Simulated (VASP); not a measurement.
Input of a VASP 6.6.1 run:

POSCAR

```
C
1.0
    2.1014103772      0.0000000000      0.0000000000
   -1.0507051886      1.8198747704      0.0000000000
    0.0000000000      0.0000000000      3.4936185238
C
2
Direct
    0.3333333333      0.6666666667      0.2500000000
    0.6666666667      0.3333333333      0.7500000000
```

Contents of INCAR.step1:

```
SYSTEM = C
PREC = Accurate
ENCUT = 580
ISMEAR = -1
SIGMA = 0.03
LREAL = .False.
LASPH = .True.
NELM = 120
NBANDS = 11
GGA = PE
ALGO = Normal
EDIFF = 1E-5
LWAVE = .True.
LCHARG = .False.
GGA_COMPAT = .False.
```

INCAR.step2

```
SYSTEM = C
PREC = Accurate
ENCUT = 580
EDIFF = 1E-8
ISMEAR = -1
SIGMA = 0.03
LREAL = .False.
LASPH = .True.
NELM = 120
ALGO = Normal
ISIF = 2
LWAVE = .False.
LCHARG = .False.
METAGGA = R2SCAN
LMIXTAU = .True.
LEFG = .True.
NBANDS = 11
ISTART = 1
GGA_COMPAT = .False.
```

Contents of KPOINTS:

```
regular mesh
0
Gamma
  17 17 9
  0 0 0
```

Potentials or basis: VASP PAW PBE potentials, release 64 (C).

The run is started by

```console
$ cat potpaw_PBE.64/C/POTCAR > POTCAR
$ cp INCAR.step1 INCAR
$ mpirun -np 1 vasp_std > vasp.out
$ cp INCAR.step2 INCAR
$ mpirun -np 1 vasp_std > vasp.out
```

Question: Estimate the pressure.

Answer: 9.7 GPa.

Question: Predict the band gap on the k mesh.

Answer: Zero (bands 4 and 5 overlap by 12.01 eV).

Stress tensor (GPa, compression positive):
```
 9.35  0.00  0.00
 0.00  9.35  0.00
 0.00  0.00 10.28
```

Caveat: the cell stands under pressure; without QUAD_EFG the Cq values of the log hold for a quadrupole moment of 1 mb, not for the nuclei; the PAW data sets were made with another functional, which shifts forces and pressure a little.

Cost: the VASP run behind this (2 atoms in its input) took 1.9 min of wall time on one MPI rank of Intel Xeon 8481C. The host was shared, so the time is rough.
